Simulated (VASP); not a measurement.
# Mo in VASP: a series of runs, part 2 of 2

VASP 6.6.1. The steps go on from the part before.

## Step 4: Single point, PBEsol (strain -0.050 along x and y, -0.025 along z)

Contents of INCAR:

```
SYSTEM = Mo
  PREC = Accurate
  ENCUT = 520
  EDIFF = 1E-7
  ISMEAR = 0
  SIGMA = 0.15
  LREAL = .False.
  LASPH = .True.
  NELM = 80
  ALGO = Fast
  ISIF = 2
  LWAVE = .False.
  LCHARG = .False.
  GGA = PS
  NBANDS = 13
```

Contents of KPOINTS:

```
Automatic mesh
0
Gamma
  26 26 26
  0 0 0
```

Contents of POSCAR:

```
Mo
1.0
   -1.4864207557      1.4864207557      1.5255370914
    1.4864207557     -1.4864207557      1.5255370914
    1.4864207557      1.4864207557     -1.5255370914
Mo
1
Direct
    0.0000000000      0.0000000000      0.0000000000
```

Potentials or basis: VASP PAW PBE potentials, release 64 (Mo_sv).

On the command line:

```console
> cat potpaw_PBE.64/Mo_sv/POTCAR > POTCAR
> mpirun -np 1 vasp_std > vasp.out
```

OUTCAR:

```text
SYSTEM = Mo
   PREC = Accurate
   ENCUT = 520
   EDIFF = 1E-7
   ISMEAR = 0
   LREAL = .False.
   LASPH = .True.
   NELM = 80
   ISIF = 2
   GGA = PS

 ion  position               nearest neighbor table
   1  0.000  0.000  0.000-

  LATTYP: Found a body centered tetragonal cell.
 ALAT       =     2.9728415114
 C/A-ratio  =     1.0263157895

  Lattice vectors:

 A1 = (  -1.4864207557,   1.4864207557,   1.5255370914)
 A2 = (   1.4864207557,  -1.4864207557,   1.5255370914)
 A3 = (   1.4864207557,   1.4864207557,  -1.5255370914)

Analysis of symmetry for initial positions (statically):
=====================================================================
 Subroutine PRICEL returns:
 Original cell was already a primitive cell.

 Routine SETGRP: Setting up the symmetry group for a
 body centered tetragonal supercell.

 Subroutine GETGRP returns: Found 16 space group operations
 (whereof 16 operations were pure point group operations)
 out of a pool of 16 trial point group operations.

The static configuration has the point symmetry D_4h.

Analysis of symmetry for dynamics (positions and initial velocities):
=====================================================================
 Subroutine PRICEL returns:
 Original cell was already a primitive cell.

 Routine SETGRP: Setting up the symmetry group for a
 body centered tetragonal supercell.

 Subroutine GETGRP returns: Found 16 space group operations
 (whereof 16 operations were pure point group operations)
 out of a pool of 16 trial point group operations.

The dynamic configuration has the point symmetry D_4h.

 Subroutine INISYM returns: Found 16 space group operations
 (whereof 16 operations are pure point group operations),
 and found     1 'primitive' translations

----------------------------------------------------------------------------------------

                                     Primitive cell

  volume of cell :      13.4824

  direct lattice vectors                    reciprocal lattice vectors
    -1.486420756  1.486420756  1.525537091     0.000000000  0.336378511  0.327753421
     1.486420756 -1.486420756  1.525537091     0.336378511  0.000000000  0.327753421
     1.486420756  1.486420756 -1.525537091     0.336378511  0.336378511  0.000000000

  length of vectors
     2.597336471  2.597336471  2.597336471     0.469651794  0.469651794  0.475711052

  position of ions in fractional coordinates (direct lattice)
     0.000000000  0.000000000  0.000000000

  ion indices of the primitive-cell ions
   primitive index   ion index
                 1           1

----------------------------------------------------------------------------------------

 KPOINTS: Automatic mesh

Automatic generation of k-mesh.
 Grid dimensions read from file:
 generate k-points for:   26   26   26

 Generating k-lattice:

  Cartesian coordinates                     Fractional coordinates (reciprocal lattice)
     0.000000000  0.012937635  0.012605901     0.038461538  0.000000000  0.000000000
     0.012937635  0.000000000  0.012605901     0.000000000  0.038461538  0.000000000
     0.012937635  0.012937635  0.000000000     0.000000000  0.000000000  0.038461538

  Length of vectors
     0.018063531  0.018063531  0.018296579

  Shift w.r.t. Gamma in fractional coordinates (k-lattice)
     0.000000000  0.000000000  0.000000000

 Subroutine IBZKPT returns following result:
 ===========================================

 Found   1330 irreducible k-points:

 Following reciprocal coordinates:
            Coordinates               Weight
  0.000000  0.000000  0.000000      1.000000
  0.038462  0.000000 -0.000000      8.000000
  0.076923  0.000000 -0.000000      8.000000
  0.115385  0.000000  0.000000      8.000000
  0.153846  0.000000  0.000000      8.000000
  0.192308  0.000000  0.000000      8.000000
[... 16 lines left out ...]
  0.346154  0.038462 -0.000000     16.000000
  0.384615  0.038462  0.000000     16.000000
 [... further k-points ...]
   k-points           NKPTS =   1330   k-points in BZ     NKDIM =   1330   number of bands    NBANDS=     13
   number of dos      NEDOS =    301   number of ions     NIONS =      1
   total plane-waves  NPLWV =   8000
   dimension x,y,z NGX =    20 NGY =   20 NGZ =   20
   dimension x,y,z NGXF=    40 NGYF=   40 NGZF=   40
   ions per type =               1
   NGX,Y,Z   is equivalent  to a cutoff of  12.80, 12.80, 12.80 a.u.
   NGXF,Y,Z  is equivalent  to a cutoff of  25.60, 25.60, 25.60 a.u.
 SYSTEM =  Mo
   PREC   = accura    normal or accurate (medium, high low for compatibility)
   ISTART =      0    job   : 0-new  1-cont  2-samecut
   ICHARG =      2    charge: 1-file 2-atom 10-const
   ISPIN  =      1    spin polarized calculation?
   LNONCOLLINEAR =      F non collinear calculations
   LSORBIT =      F    spin-orbit coupling
   LASPH  =      T    aspherical Exc in radial PAW
   ENCUT  =  520.0 eV  38.22 Ry    6.18 a.u.   4.83  4.83  4.83*2*pi/ulx,y,z
   NELM   =     80;   NELMIN=  2; NELMDL= -5     # of ELM steps
   EDIFF  = 0.1E-06   stopping-criterion for ELM
   LREAL  =      F    real-space projection
   EDIFFG = 0.1E-05   stopping-criterion for IOM
   NSW    =      0    number of steps for IOM
   IBRION =     -1    ionic relax: 0-MD 1-quasi-New 2-CG
   NFREE  =      0    steps in history (QN), initial steepest desc. (CG)
   ISIF   =      2    stress and relaxation
   ISYM   =      2    0-nonsym 1-usesym 2-fastsym
   POTIM  = 0.5000    time-step for ionic-motion
   TEBEG  =    0.0;   TEEND  =   0.0 temperature during run
   PSTRESS=    0.0 pullay stress
   NELECT =      14.0000    total number of electrons
   NUPDOWN=      -1.0000    fix difference up-down
   EMIN   =  10.00;   EMAX   =-10.00  energy-range for DOS
   EFERMI =   0.00;   METHOD = LEGACY
   ISMEAR =     0;   SIGMA  =   0.15  broadening in eV -4-tet -1-fermi 0-gaus
   EFERMI_NEDOS =   21; number of points for ismear=-14 and -15
   IALGO  =     68    algorithm
   IMIX   =      4    mixing-type and parameters
     AMIX     =   0.40;   BMIX     =  1.00
     AMIX_MAG =   1.60;   BMIX_MAG =  1.00
  volume/ion in A,a.u.               =      13.48        90.98
  Fermi-wavevector in a.u.,A,eV,Ry     =   1.657787  3.132763 37.392320  2.748258
  Thomas-Fermi vector in A             =   2.745480
   LORBIT       =      0    0 simple, 1 ext, 2 COOP (PROOUT), +10 PAW based schemes
   GGA     = PS    functional components
   LHFCALC =     F    Hartree Fock is set to
   AEXX    =    0.0000 exact exchange contribution
   IVDW    =     0    specifies the selected vdW correction
   LEPSILON=     F    determine dielectric tensor
   LRPA    =     F    only Hartree local field effects (RPA)
 non-spin polarized calculation
 RMM-DIIS sequential band-by-band and
 Gauss-broadening in eV      SIGMA  =   0.15
  energy-cutoff  :      520.00
  volume of cell :       13.48
 maximum number of plane-waves:       382
   NGX =  9   NGY =  9   NGZ =  9

 number of electron      14.0000002 magnetization

 Free energy of the ion-electron system (eV)
  ---------------------------------------------------
  ext. energy  EPLUGINS =         0.00000000
  ---------------------------------------------------
  free energy    TOTEN  =       -11.52351983 eV

  energy without entropy =      -11.51756147  energy(sigma->0) =      -11.52054065

 E-fermi :  15.0181     XC(G=0): -14.3822

 val. band max:       15.0093260870   @ k =  -0.1154  -0.4231   0.0385
 cond. band min:      15.0201847664   @ k =  -0.2692   0.3846   0.1538
 fundamental gap:      0.0108586794
 Fermi energy:        15.0181175173

 k-point     1 :       0.0000    0.0000    0.0000
  band No.  band energies     occupation
      1     -46.2788      2.00000
      2     -19.1306      2.00000
      3     -19.1228      2.00000
      4     -19.1228      2.00000
      5       7.2970      2.00000
      6      13.1938      2.00000
      7      13.1938      2.00000
      8      13.5483      2.00000
      9      16.6624      0.00000
     10      17.1390      0.00000
     11      29.6110      0.00000
     12      30.1605      0.00000
     13      30.1605      0.00000
[... 353 lines left out ...]
 k-point    24 :       0.3846    0.0385    0.0000
  band No.  band energies     occupation
      1     -45.8459      2.00000
      2     -21.1594      2.00000
      3     -19.7485      2.00000
      4     -19.1542      2.00000
      5       8.9779      2.00000
      6      11.1247      2.00000
      7      15.6917      0.00000
      8      16.8800      0.00000
      9      17.7309      0.00000
     10      19.9568      0.00000
     11      27.9077      0.00000
     12      30.0116      0.00000
     13      35.8996      0.00000

 [... further k-points ...]
[... 5 lines left out ...]
  --------------------------------------------------------------------------------------
  -------------------------------------------------------------------------------------
  Total        4.3207692      4.3207692      3.3997908      0.0000000      0.0000000      0.0000000
  in kB      513.4585202    513.4585202    404.0140770      0.0000000      0.0000000      0.0000000
  external PRESSURE =     476.9770391 kB  Pullay stress =       0.0000000 kB

 VOLUME and BASIS-vectors are now :
 -----------------------------------------------------------------------------
  energy-cutoff  :      520.00
  volume of cell :       13.48
      direct lattice vectors                 reciprocal lattice vectors
    -1.486420756  1.486420756  1.525537091     0.000000000  0.336378511  0.327753421
     1.486420756 -1.486420756  1.525537091     0.336378511  0.000000000  0.327753421
     1.486420756  1.486420756 -1.525537091     0.336378511  0.336378511  0.000000000

 POSITION                                       TOTAL-FORCE (eV/Angst)
 -----------------------------------------------------------------------------------
      0.00000      0.00000      0.00000        -0.000000      0.000000      0.000000
 -----------------------------------------------------------------------------------
    total drift:                                0.000000     -0.000000      0.000000

  FREE ENERGIE OF THE ION-ELECTRON SYSTEM (eV)
  ---------------------------------------------------
  free  energy   TOTEN  =       -11.5235198274 eV

  energy  without entropy=      -11.5175614672  energy(sigma->0) =      -11.52054065
```

stdout:

```text
POSCAR found type information on POSCAR Mo
 POSCAR found :  1 types and       1 ions
 scaLAPACK will be used
 -----------------------------------------------------------------------------
|                                                                             |
|                                                                             |
|     You enforced a specific xc type in the INCAR file but a different       |
|     I HOPE YOU KNOW WHAT YOU ARE DOING!                                     |
|                                                                             |
 -----------------------------------------------------------------------------

 LDA part: xc-table for (Slater+PW92), standard interpolation
 POSCAR, INCAR and KPOINTS ok, starting setup
 FFT: planning ... GRIDC
 FFT: planning ... GRID_SOFT
 FFT: planning ... GRID
 WAVECAR not read
 entering main loop
WARNING in EDDRMM: call to ZHEGV failed, returncode =   6  3     11
WARNING in EDDRMM: call to ZHEGV failed, returncode =   8  4     12
WARNING in EDDRMM: call to ZHEGV failed, returncode =   6  3     13
```

Wall time 6.8 min (1 thread of Intel Xeon 8259CL, shared host); peak memory 0.32 GiB.

What came out:

* Free energy: -11.5235 eV
* Pressure: 47.7 GPa
* Band gap on the k mesh: zero (bands 7 and 8 overlap by 6.37 eV)

Stress tensor (GPa, compression positive):
```
51.35  0.00  0.00
 0.00 51.35  0.00
 0.00  0.00 40.40
```

Levels at points of the mesh, in eV from the Fermi level:
| k point | band 4 | band 5 | band 6 | band 7 | band 8 | band 9 | band 10 | band 11 |
| --- | --- | --- | --- | --- | --- | --- | --- | --- |
| (0.00, 0.00, 0.00) | -34.14 | -7.72 | -1.82 | -1.82 | -1.47 | 1.64 | 2.12 | 14.59 |
| (0.50, 0.00, 0.00) | -34.16 | -6.31 | -4.09 | 1.81 | 2.21 | 2.79 | 5.86 | 12.18 |
| (0.50, 0.50, 0.00) | -34.20 | -6.38 | -4.46 | 2.35 | 2.46 | 2.96 | 5.95 | 12.16 |
| (0.50, 0.50, 0.50) | -35.60 | -6.79 | -6.71 | 4.83 | 4.95 | 4.95 | 9.81 | 10.49 |

Caveat: the cell differs from its parent crystal (strain -0.050 along x and y, -0.025 along z); the stress differs along the axes, from 40 to 51 GPa; the PAW data sets were made with another functional, which shifts forces and pressure a little.

## Step 5: Single point, PBEsol (strain -0.050 along x and y, +0.000 along z)

Contents of INCAR:

```
ALGO = Fast ; EDIFF = 1E-7
ENCUT = 520 ; GGA = PS
ISIF = 2 ; ISMEAR = 0
LASPH = T ; LCHARG = T
LELF = T ; LREAL = F
LVHAR = T ; LWAVE = F
NBANDS = 13 ; NELM = 100
PREC = Accurate ; SIGMA = 0.15
```

Contents of KPOINTS:

```
k-points
0
Gamma
  26 26 26
```

Contents of POSCAR:

```
Mo
1.0
   -1.4864207557      1.4864207557      1.5646534271
    1.4864207557     -1.4864207557      1.5646534271
    1.4864207557      1.4864207557     -1.5646534271
Mo
1
Direct
    0.0000000000      0.0000000000      0.0000000000
```

On the command line:

```console
> cat potpaw_PBE.64/Mo_sv/POTCAR > POTCAR
> mpirun -np 1 vasp_std > vasp.out
```

It took 6.7 min on 1 thread of Intel Xeon 8259CL, shared host; peak memory 0.33 GiB.

Results (log left out):

```yaml
Free_energy: -11.5923 eV
Pressure: 36.8 GPa
Band_gap_on_the_k_mesh: zero (bands 7 and 8 overlap by 5.88 eV)
```

Stress tensor (GPa, compression positive):
```
43.39  0.00  0.00
 0.00 43.39  0.00
 0.00  0.00 23.66
```

Levels at points of the mesh, in eV from the Fermi level:
| k point | band 3 | band 4 | band 5 | band 6 | band 7 | band 8 | band 9 | band 10 | band 11 | band 12 |
| --- | --- | --- | --- | --- | --- | --- | --- | --- | --- | --- |
| (0.00, 0.00, 0.00) | -34.19 | -34.19 | -7.65 | -1.84 | -1.84 | -1.17 | 1.38 | 2.26 | 14.28 | 15.33 |
| (0.50, 0.00, 0.00) | -34.80 | -34.21 | -6.11 | -3.80 | 1.47 | 2.01 | 2.78 | 5.61 | 12.17 | 13.49 |
| (0.50, 0.50, 0.00) | -34.90 | -34.28 | -6.23 | -4.51 | 2.48 | 2.56 | 3.03 | 5.79 | 12.12 | 14.04 |
| (0.50, 0.50, 0.50) | -35.51 | -35.51 | -6.58 | -6.42 | 4.61 | 4.83 | 4.83 | 9.16 | 10.48 | 10.48 |

Caveat: the cell differs from its parent crystal (strain -0.050 along x and y, +0.000 along z); the stress differs along the axes, from 24 to 43 GPa; the PAW data sets were made with another functional, which shifts forces and pressure a little.

## Step 6: Single point, PBEsol (strain -0.025 along x and y, -0.050 along z)

Contents of INCAR:

```
SYSTEM = Mo
ALGO     = Fast           ! electronic algorithm
EDIFF    = 1E-6           ! SCF threshold, eV
ENCUT    = 520            ! plane-wave cutoff, eV
GGA      = PS             ! functional
ISIF     = 2              ! what is computed and relaxed
ISMEAR   = 0              ! smearing method
LASPH    = .TRUE.         ! aspherical terms in the spheres
LCHARG   = .FALSE.        ! write CHGCAR
LREAL    = .FALSE.        ! projectors in reciprocal space
LWAVE    = .FALSE.        ! write WAVECAR
NBANDS   = 13             ! bands
NELM     = 60             ! most SCF steps
PREC     = Accurate       ! precision mode
SIGMA    = 0.15           ! smearing width, eV
```

Contents of KPOINTS:

```
k-points
0
G
  26 26 26
  0 0 0
```

Contents of POSCAR:

```
Mo
1.0
   -1.5255370914      1.5255370914      1.4864207557
    1.5255370914     -1.5255370914      1.4864207557
    1.5255370914      1.5255370914     -1.4864207557
Mo
1
Direct
    0.0000000000      0.0000000000      0.0000000000
```

Potentials or basis: VASP PAW PBE potentials, release 64 (Mo_sv).

On the command line:

```console
> cat potpaw_PBE.64/Mo_sv/POTCAR > POTCAR
> mpirun -np 1 vasp_std > vasp.out
```

Run time: 5.6 min. Hardware: 1 thread of Intel Xeon 8259CL, shared host; peak memory 0.32 GiB.

Results (log left out):

- Free energy: -11.6161 eV
- Pressure: 36.3 GPa
- Band gap on the k mesh: zero (bands 7 and 8 overlap by 6.30 eV)

Stress tensor (GPa, compression positive):
```
32.66  0.00  0.00
 0.00 32.66  0.00
 0.00  0.00 43.48
```

Levels at points of the mesh, in eV from the Fermi level:
| k point | band 5 | band 6 | band 7 | band 8 | band 9 | band 10 |
| --- | --- | --- | --- | --- | --- | --- |
| (0.00, 0.00, 0.00) | -7.65 | -1.87 | -1.51 | -1.51 | 1.61 | 2.08 |
| (0.50, 0.00, 0.00) | -6.17 | -4.18 | 2.05 | 2.24 | 2.87 | 5.71 |
| (0.50, 0.50, 0.00) | -6.10 | -3.80 | 1.67 | 1.99 | 2.56 | 5.64 |
| (0.50, 0.50, 0.50) | -6.54 | -6.46 | 4.71 | 4.71 | 4.82 | 9.81 |

Caveat: the cell differs from its parent crystal (strain -0.025 along x and y, -0.050 along z); the stress differs along the axes, from 33 to 43 GPa; the PAW data sets were made with another functional, which shifts forces and pressure a little.

## Step 7: Single point, PBEsol+U

This run uses another cell than the first one, of 15.70 Å³/atom.

Contents of INCAR:

```
ALGO     = Normal         # electronic algorithm
EDIFF    = 1E-6           # SCF threshold, eV
ENCUT    = 500            # plane-wave cutoff, eV
GGA      = PS             # functional
GGA_COMPAT= F            
ISIF     = 2              # what is computed and relaxed
ISMEAR   = 0              # smearing method
LASPH    = T              # aspherical terms in the spheres
LCHARG   = T              # write CHGCAR
LDAU     = T              # DFT+U
LDAUJ    = 0            
LDAUL    = 2              # shell
LDAUPRINT= 1            
LDAUTYPE = 2            
LDAUU    = 6              # U, eV
LELF     = T              # ELF
LMAXMIX  = 4              # l up to which the mixer works
LREAL    = F              # projectors in reciprocal space
LVHAR    = T            
LWAVE    = F              # write WAVECAR
NBANDS   = 13             # bands
NELM     = 200            # most SCF steps
PREC     = Accurate       # precision mode
SIGMA    = 0.15           # smearing width, eV
```

Contents of KPOINTS:

```
k-points
0
Gamma
  26 26 26
```

Contents of POSCAR:

```
Mo
1.0
   -1.6037697628      1.6037697628      1.5255370914
    1.6037697628     -1.6037697628      1.5255370914
    1.6037697628      1.6037697628     -1.5255370914
Mo
1
Direct
    0.0000000000      0.0000000000      0.0000000000
```

On the command line:

```console
> cat potpaw_PBE.64/Mo_sv/POTCAR > POTCAR
> mpirun -np 1 vasp_std > vasp.out
```

Run time: 4.9 min. Hardware: 1 thread of Oxide Virtual Turin-like, shared host; peak memory 0.29 GiB.

It converged, with:

- Free energy: -4.8529 eV
- Pressure: 9.1 GPa
- Band gap on the k mesh: zero (bands 7 and 8 overlap by 5.17 eV)

Stress tensor (GPa, compression positive):
```
 3.42  0.00  0.00
 0.00  3.42  0.00
 0.00  0.00 20.54
```

Levels at points of the mesh, in eV from the Fermi level:
```tsv
k point	band 4	band 5	band 6	band 7	band 8	band 9	band 10	band 11
(0.00, 0.00, 0.00)	-34.90	-7.58	-2.00	-1.34	-1.34	2.15	3.06	14.20
(0.50, 0.00, 0.00)	-34.95	-5.30	-3.81	1.41	2.49	3.57	4.50	11.56
(0.50, 0.50, 0.00)	-34.90	-5.27	-3.16	1.01	1.75	3.19	4.44	11.03
(0.50, 0.50, 0.50)	-35.76	-4.65	-4.60	3.71	3.71	3.82	8.24	8.24
```

Eigenvalues of the final occupation matrices:
| site | spin | trace | eigenvalues |
| --- | --- | --- | --- |
| site 1 d | 1 | 1.92 | 0.23 0.26 0.47 0.47 0.48 |
| site 1 d | 2 | 1.92 | 0.23 0.26 0.47 0.47 0.48 |

Caveat: the stress differs along the axes, from 3 to 21 GPa; the PAW data sets were made with another functional, which shifts forces and pressure a little; U without spin polarisation on a metal has little footing; the U is typed as a test and isn't derived for this compound.

## Step 8: Overview

```tsv
level	U	cell	cutoff (eV)	gap on the mesh (eV)	pressure (GPa)
PBEsol	-	a = 2.778 Å, angles 109.5°, 1 atom	520	none	-17.3
PBEsol	-	a = 2.846 Å, angles 109.5°, 1 atom	520	none	-29.6
PBEsol	-	a = 2.597 Å, angles 110.2, 110.2, 108.1°, 1 atom	520	none	47.7
PBEsol	-	a = 2.621 Å, angles 110.9, 110.9, 106.7°, 1 atom	520	none	36.8
PBEsol	-	a = 2.620 Å, angles 108.8, 108.8, 110.9°, 1 atom	520	none	36.3
PBEsol+U	Mo d U = 6.0 eV	a = 2.733 Å, angles 108.1, 108.1, 112.1°, 1 atom	500	none	9.1
```

Alike in all rows: task single point; potentials or basis VASP PAW PBE potentials, release 64 (Mo_sv); no spin polarisation; k mesh 26 × 26 × 26; smearing gaussian 0.15 eV.

Caveats: the PAW data sets were made with another functional, which shifts forces and pressure a little; the cell stands under tension (at least some runs); the stress differs along the axes, from 40 to 51 GPa (at least some runs); the stress differs along the axes, from 24 to 43 GPa (at least some runs); the stress differs along the axes, from 33 to 43 GPa (at least some runs); the stress differs along the axes, from 3 to 21 GPa (at least some runs); U without spin polarisation on a metal has little footing (at least some runs).

Total energies depend on the potentials used, so only differences within one code and one set of settings carry meaning.

The gap in the log of VASP goes by the Fermi energy; the results here count the filled bands.